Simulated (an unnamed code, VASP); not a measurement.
# Two plane-wave programs on Sr2TeO

File POSCAR:

```
Sr2TeO
1.0
    4.3563053198      0.0000000000      0.0000000000
    0.0000000000      4.3563053198      0.0000000000
    0.0000000000      0.0000000000      6.1723914874
O Sr Te
1 2 1
Direct
    0.0000000000      0.0000000000      0.0000000000
    0.0000000000      0.0000000000      0.5000000000
    0.5000000000      0.5000000000      0.0000000000
    0.5000000000      0.5000000000      0.5000000000
```

Contents of INCAR.step1:

```
SYSTEM = Sr2TeO
PREC = Accurate
ENCUT = 520
EDIFF = 1E-5
ISMEAR = 0
SIGMA = 0.01
LREAL = .False.
LASPH = .True.
NELM = 120
ALGO = Normal
ISIF = 2
LWAVE = .True.
LCHARG = .False.
NBANDS = 24
GGA = PE
GGA_COMPAT = .False.
```

Contents of INCAR.step2:

```
SYSTEM = Sr2TeO
PREC = Accurate
ENCUT = 520
EDIFF = 1E-6
ISMEAR = 0
SIGMA = 0.01
LREAL = .False.
LASPH = .True.
NELM = 120
ALGO = Normal
ISIF = 2
LWAVE = .False.
LCHARG = .False.
GGA = PE
LHFCALC = .True.
AEXX = 0.05
HFSCREEN = 0.5
PRECFOCK = Normal
NBANDS = 24
ISTART = 1
GGA_COMPAT = .False.
```

The input KPOINTS:

```
Automatic mesh
0
Gamma
  4 4 2
  0 0 0
```

Input for the unnamed code:

```yaml
crystal:
  lattice:
    - [4.3563053198, 0.0, 0.0]
    - [0.0, 4.3563053198, 0.0]
    - [0.0, 0.0, 6.1723914874]
  atoms:
    - { symbol: O, position: [0.0, 0.0, 0.0] }
    - { symbol: Sr, position: [0.0, 0.0, 0.5] }
    - { symbol: Te, position: [0.5, 0.5, 0.5] }
    - { symbol: Sr, position: [0.5, 0.5, 0.0] }
kpoints:
  mp_grid: { grid: [4, 4, 2] }
hamiltonian:
  xc: { exchange: pbe, correlation: pbe, exx: { coeff: 0.05, omega: 0.5 } }
scf:
  occupations: { method: fixed }
  n_extra_bands: 5
output:
  forces: true
  stress: true
  eigenvalues: true
```

Alike in both runs: task single point; functional PBE-based screened hybrid with 5 % exact exchange with a share of 0.05 of exact exchange and HFSCREEN = 0.5; k mesh 4 × 4 × 2; no spin polarisation.

|  | VASP | unnamed code |
| --- | --- | --- |
| version | VASP 6.6.1 | unnamed code |
| potentials or method | VASP PAW PBE potentials, release 64 (O, Sr_sv, Te) | plane waves |
| plane-wave cutoff (eV) | 520 | 420 |
| occupations | gaussian, width 0.01 eV | fixed |
| valence electrons in the cell | 32 | 42 |

The unnamed code gave:

- gap on the k mesh at the Fermi level (eV): 1.57
- pressure (GPa): 0.6

Question: What did VASP give for the same quantities?

Answer: gap on the k mesh at the Fermi level (eV): 1.55; pressure (GPa): 0.7.

VASP's potentials were made for PBE, not for PBE-based screened hybrid with 5 % exact exchange. VASP's potentials hold 32 valence electrons a cell and the unnamed code's 42, so a difference there can come from the potentials and not from the codes. The unnamed code's warnings: stress exchange threshold loose, stress scf threshold loose.

The k mesh is coarse, so the values compare programs but aren't converged. Spin-orbit coupling is off throughout.

How long it took:

|  | unnamed code | VASP |
| --- | --- | --- |
| wall time | 25 s | not given |
| run on | 4 threads | 1 core |
| processor | Arm Neoverse N1 | AMD EPYC 7R13 (Zen 3) |
| launch command | `dft run input.yaml --threads 4 --pin off --max-ram 3686MiB --backend cpu --events-out ev --progress --plain --runs-dir out` | `mpirun -np 1 vasp_std > vasp.out` |

Each run was timed once on a shared host, so it is rough. A time includes anything else that the run computed. The unnamed code was a development build.
